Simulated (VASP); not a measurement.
# DyBe (Cmmm) in VASP: single point with PBE

Aim: the single point of DyBe with PBE.

All numbers are computed with VASP 6.6.1; they aren't measurements. Logs are shortened: lines on timing, memory, paths and dates and some standing lists are left out, and cuts for length are marked.

## Step 1: The cell of the first run

It takes space group Cmmm (No. 65, orthorhombic). Conventional cell: a = 4.761 Å, b = 4.769 Å, c = 3.437 Å, α = 90.00°, β = 90.00°, γ = 90.00°. Within 3.9 Å of Dy (site symmetry mmm) lie 8 Be at 2.94 Å and 6 Dy at 3.37 to 3.44 Å. Be (site symmetry mmm) has 8 Dy at 2.94 Å and 6 Be at 3.37 to 3.44 Å within 3.9 Å.

The cell was generated, and may not be a known phase.

## Step 2: Single point, PBE

The input, INCAR:

```
SYSTEM = DyBe
  PREC = Accurate
  ENCUT = 600
  EDIFF = 1E-6
  ISMEAR = 0
  SIGMA = 0.2
  LREAL = .FALSE.
  LASPH = .TRUE.
  NELM = 200
  ALGO = Normal
  ISIF = 2
  LWAVE = .FALSE.
  LCHARG = .FALSE.
  GGA = PE
  NBANDS = 18
  GGA_COMPAT = .FALSE.
  LMAXMIX = 6
```

The input, KPOINTS:

```
regular mesh
0
G
  7 7 5
  0 0 0
```

The input, POSCAR:

```
DyBe
1.0
    2.3803872111     -2.3842856622      0.0000000000
    2.3803872111      2.3842856622      0.0000000000
    0.0000000000      0.0000000000      3.4368683859
Dy Be
1 1
Direct
    0.5000000000      0.5000000000      0.5000000000
    0.0000000000      0.0000000000      0.0000000000
```

Potentials or basis: VASP PAW PBE potentials, release 64 (Dy, Be).

Launch:

```
$ cat potpaw_PBE.64/Dy/POTCAR potpaw_PBE.64/Be/POTCAR > POTCAR
$ mpirun -np 1 vasp_std > vasp.out
```

OUTCAR:

```text
SYSTEM = DyBe
   PREC = Accurate
   ENCUT = 600
   EDIFF = 1E-6
   ISMEAR = 0
   LREAL = .FALSE.
   LASPH = .TRUE.
   NELM = 200
   ISIF = 2
   GGA = PE

 ion  position               nearest neighbor table
   1  0.500  0.500  0.500-   2 2.94   2 2.94   2 2.94   2 2.94   2 2.94   2 2.94   2 2.94   2 2.94

   2  0.000  0.000  0.000-   1 2.94   1 2.94   1 2.94   1 2.94   1 2.94   1 2.94   1 2.94   1 2.94

  LATTYP: Found a base centered orthorhombic cell.
 ALAT       =     4.7607744222
 B/A-ratio  =     1.0016377382
 C/A-ratio  =     0.7219137227

  Lattice vectors:

 A1 = (   2.3803872111,  -2.3842856622,   0.0000000000)
 A2 = (   2.3803872111,   2.3842856622,   0.0000000000)
 A3 = (   0.0000000000,   0.0000000000,   3.4368683859)

Analysis of symmetry for initial positions (statically):
=====================================================================
 Subroutine PRICEL returns:
 Original cell was already a primitive cell.

 Routine SETGRP: Setting up the symmetry group for a
 base centered orthorhombic supercell.

 Subroutine GETGRP returns: Found  8 space group operations
 (whereof  8 operations were pure point group operations)
 out of a pool of  8 trial point group operations.

The static configuration has the point symmetry D_2h.

Analysis of symmetry for dynamics (positions and initial velocities):
=====================================================================
 Subroutine PRICEL returns:
 Original cell was already a primitive cell.

 Routine SETGRP: Setting up the symmetry group for a
 base centered orthorhombic supercell.

 Subroutine GETGRP returns: Found  8 space group operations
 (whereof  8 operations were pure point group operations)
 out of a pool of  8 trial point group operations.

The dynamic configuration has the point symmetry D_2h.

 Subroutine INISYM returns: Found  8 space group operations
 (whereof  8 operations are pure point group operations),
 and found     1 'primitive' translations

----------------------------------------------------------------------------------------

                                     Primitive cell

  volume of cell :      39.0121

  direct lattice vectors                    reciprocal lattice vectors
     2.380387211 -2.384285662  0.000000000     0.210049860 -0.209706416  0.000000000
     2.380387211  2.384285662  0.000000000     0.210049860  0.209706416  0.000000000
     0.000000000  0.000000000  3.436868386     0.000000000  0.000000000  0.290962553

  length of vectors
     3.369133627  3.369133627  3.436868386     0.296812608  0.296812608  0.290962553

  position of ions in fractional coordinates (direct lattice)
     0.500000000  0.500000000  0.500000000
     0.000000000  0.000000000  0.000000000

  ion indices of the primitive-cell ions
   primitive index   ion index
                 1           1
                 2           2

----------------------------------------------------------------------------------------

 KPOINTS: regular mesh

Automatic generation of k-mesh.
 Grid dimensions read from file:
 generate k-points for:    7    7    5

 Generating k-lattice:

  Cartesian coordinates                     Fractional coordinates (reciprocal lattice)
     0.030007123 -0.029958059  0.000000000     0.142857143  0.000000000  0.000000000
     0.030007123  0.029958059  0.000000000     0.000000000  0.142857143  0.000000000
     0.000000000  0.000000000  0.058192511     0.000000000  0.000000000  0.200000000

  Length of vectors
     0.042401801  0.042401801  0.058192511

  Shift w.r.t. Gamma in fractional coordinates (k-lattice)
     0.000000000  0.000000000  0.000000000

 Subroutine IBZKPT returns following result:
 ===========================================

 Found     48 irreducible k-points:

 Following reciprocal coordinates:
            Coordinates               Weight
  0.000000  0.000000  0.000000      1.000000
  0.142857 -0.000000  0.000000      4.000000
  0.285714 -0.000000  0.000000      4.000000
  0.428571 -0.000000  0.000000      4.000000
  0.142857  0.142857  0.000000      2.000000
  0.285714  0.142857  0.000000      4.000000
[... 16 lines left out ...]
  0.428571  0.142857  0.200000      8.000000
 -0.428571  0.142857  0.200000      8.000000
 [... further k-points ...]
   k-points           NKPTS =     48   k-points in BZ     NKDIM =     48   number of bands    NBANDS=     18
   number of dos      NEDOS =    301   number of ions     NIONS =      2
   total plane-waves  NPLWV =  21952
   dimension x,y,z NGX =    28 NGY =   28 NGZ =   28
   dimension x,y,z NGXF=    56 NGYF=   56 NGZF=   56
   ions per type =               1   1
   NGX,Y,Z   is equivalent  to a cutoff of  13.82, 13.82, 13.54 a.u.
   NGXF,Y,Z  is equivalent  to a cutoff of  27.63, 27.63, 27.09 a.u.
 SYSTEM =  DyBe
   PREC   = accura    normal or accurate (medium, high low for compatibility)
   ISTART =      0    job   : 0-new  1-cont  2-samecut
   ICHARG =      2    charge: 1-file 2-atom 10-const
   ISPIN  =      1    spin polarized calculation?
   LNONCOLLINEAR =      F non collinear calculations
   LSORBIT =      F    spin-orbit coupling
   LASPH  =      T    aspherical Exc in radial PAW
   ENCUT  =  600.0 eV  44.10 Ry    6.64 a.u.   6.73  6.73  6.86*2*pi/ulx,y,z
   NELM   =    200;   NELMIN=  2; NELMDL= -5     # of ELM steps
   EDIFF  = 0.1E-05   stopping-criterion for ELM
   LREAL  =      F    real-space projection
   EDIFFG = 0.1E-04   stopping-criterion for IOM
   NSW    =      0    number of steps for IOM
   IBRION =     -1    ionic relax: 0-MD 1-quasi-New 2-CG
   NFREE  =      0    steps in history (QN), initial steepest desc. (CG)
   ISIF   =      2    stress and relaxation
   ISYM   =      2    0-nonsym 1-usesym 2-fastsym
   POTIM  = 0.5000    time-step for ionic-motion
   TEBEG  =    0.0;   TEEND  =   0.0 temperature during run
   PSTRESS=    0.0 pullay stress
   NELECT =      22.0000    total number of electrons
   NUPDOWN=      -1.0000    fix difference up-down
   EMIN   =  10.00;   EMAX   =-10.00  energy-range for DOS
   EFERMI =   0.00;   METHOD = LEGACY
   ISMEAR =     0;   SIGMA  =   0.20  broadening in eV -4-tet -1-fermi 0-gaus
   EFERMI_NEDOS =   21; number of points for ismear=-14 and -15
   IALGO  =     38    algorithm
   IMIX   =      4    mixing-type and parameters
     AMIX     =   0.40;   BMIX     =  1.00
     AMIX_MAG =   1.60;   BMIX_MAG =  1.00
  volume/ion in A,a.u.               =      19.51       131.63
  Fermi-wavevector in a.u.,A,eV,Ry     =   1.352538  2.555926 24.889939  1.829359
  Thomas-Fermi vector in A             =   2.479868
   LORBIT       =      0    0 simple, 1 ext, 2 COOP (PROOUT), +10 PAW based schemes
   GGA     = PE    functional components
   LHFCALC =     F    Hartree Fock is set to
   AEXX    =    0.0000 exact exchange contribution
   IVDW    =     0    specifies the selected vdW correction
   LEPSILON=     F    determine dielectric tensor
   LRPA    =     F    only Hartree local field effects (RPA)
 non-spin polarized calculation
 Gauss-broadening in eV      SIGMA  =   0.20
  energy-cutoff  :      600.00
  volume of cell :       39.01
 maximum number of plane-waves:      1325
   NGX = 13   NGY = 13   NGZ = 13

 number of electron      21.9999995 magnetization

 Free energy of the ion-electron system (eV)
  ---------------------------------------------------
  ext. energy  EPLUGINS =         0.00000000
  ---------------------------------------------------
  free energy    TOTEN  =        -7.83907116 eV

  energy without entropy =       -7.34429551  energy(sigma->0) =       -7.59168333

 E-fermi :   3.0996     XC(G=0): -10.3793

 val. band max:        3.0988381221   @ k =   0.4286   0.1429   0.2000
 cond. band min:       3.1016822388   @ k =   0.4286   0.2857   0.2000
 fundamental gap:      0.0028441167
 Fermi energy:         3.0995536193

 k-point     1 :       0.0000    0.0000    0.0000
  band No.  band energies     occupation
      1     -41.7584      2.00000
      2     -17.7441      2.00000
      3     -17.7039      2.00000
      4     -17.7026      2.00000
      5      -3.0707      2.00000
      6       2.9257      1.78100
[... 10 lines left out ...]
     17       7.8692      0.00000
     18       9.6797      0.00000

 k-point     2 :       0.1429   -0.0000    0.0000
  band No.  band energies     occupation
      1     -41.7505      2.00000
      2     -17.8442      2.00000
      3     -17.7306      2.00000
      4     -17.6902      2.00000
      5      -2.7177      2.00000
      6       2.9006      1.84044
[... 10 lines left out ...]
     17       7.8060      0.00000
     18       9.7661      0.00000

 k-point     3 :       0.2857   -0.0000    0.0000
  band No.  band energies     occupation
      1     -41.7328      2.00000
      2     -18.1463      2.00000
      3     -17.6999      2.00000
      4     -17.6607      2.00000
      5      -1.7840      2.00000
      6       2.4872      1.99999
[... 10 lines left out ...]
     17       8.7657      0.00000
     18       9.9745      0.00000

 k-point     4 :       0.4286   -0.0000    0.0000
  band No.  band energies     occupation
      1     -41.7185      2.00000
      2     -18.3755      2.00000
      3     -17.6752      2.00000
      4     -17.6368      2.00000
      5      -0.5197      2.00000
      6       1.1338      2.00000
[... 375 lines left out ...]
      4     -17.7737      2.00000
      5      -0.9755      2.00000
      6       2.5490      1.99990
[... 10 lines left out ...]
     17       7.5503      0.00000
     18      10.4597      0.00000

 k-point    23 :       0.4286    0.1429    0.2000
  band No.  band energies     occupation
      1     -41.6998      2.00000
      2     -18.3238      2.00000
      3     -17.8646      2.00000
      4     -17.7477      2.00000
      5       0.0644      2.00000
      6       1.4553      2.00000
[... 10 lines left out ...]
     17       7.8723      0.00000
     18      10.9655      0.00000

 k-point    24 :      -0.4286    0.1429    0.2000
  band No.  band energies     occupation
      1     -41.6998      2.00000
      2     -18.3237      2.00000
      3     -17.8646      2.00000
      4     -17.7476      2.00000
      5       0.0607      2.00000
      6       1.4582      2.00000
[... 10 lines left out ...]
     17       7.8741      0.00000
     18      10.9556      0.00000

 [... further k-points ...]
[... 5 lines left out ...]
  --------------------------------------------------------------------------------------
  -------------------------------------------------------------------------------------
  Total        0.0444931      0.0035572     -0.2826601     -0.0000000      0.0000000      0.0000000
  in kB        1.8272768      0.1460902    -11.6085034     -0.0000000      0.0000000      0.0000000
  external PRESSURE =      -3.2117121 kB  Pullay stress =       0.0000000 kB

 VOLUME and BASIS-vectors are now :
 -----------------------------------------------------------------------------
  energy-cutoff  :      600.00
  volume of cell :       39.01
      direct lattice vectors                 reciprocal lattice vectors
     2.380387211 -2.384285662  0.000000000     0.210049860 -0.209706416  0.000000000
     2.380387211  2.384285662  0.000000000     0.210049860  0.209706416  0.000000000
     0.000000000  0.000000000  3.436868386     0.000000000  0.000000000  0.290962553

 POSITION                                       TOTAL-FORCE (eV/Angst)
 -----------------------------------------------------------------------------------
      2.38039      0.00000      1.71843        -0.000000     -0.000000      0.000000
      0.00000      0.00000      0.00000         0.000000      0.000000      0.000000
 -----------------------------------------------------------------------------------
    total drift:                                0.000000      0.000000      0.000000

  FREE ENERGIE OF THE ION-ELECTRON SYSTEM (eV)
  ---------------------------------------------------
  free  energy   TOTEN  =        -7.8390711552 eV

  energy  without entropy=       -7.3442955093  energy(sigma->0) =       -7.59168333
```

Wall time 92 s (1 thread of Intel Xeon (Emerald Rapids), shared host); peak memory 0.2 GiB.

Results:

```yaml
Free_energy: -7.8391 eV
Pressure: -0.3 GPa
Band_gap_on_the_k_mesh: zero (bands 11 and 12 overlap by 0.09 eV)
```

Caveat: the k points lie up to 0.37 Å⁻¹ apart; spin-orbit coupling is left out, which moves the levels of the heavy elements; semilocal functionals describe open f shells poorly, which spoils levels, moments and volumes.
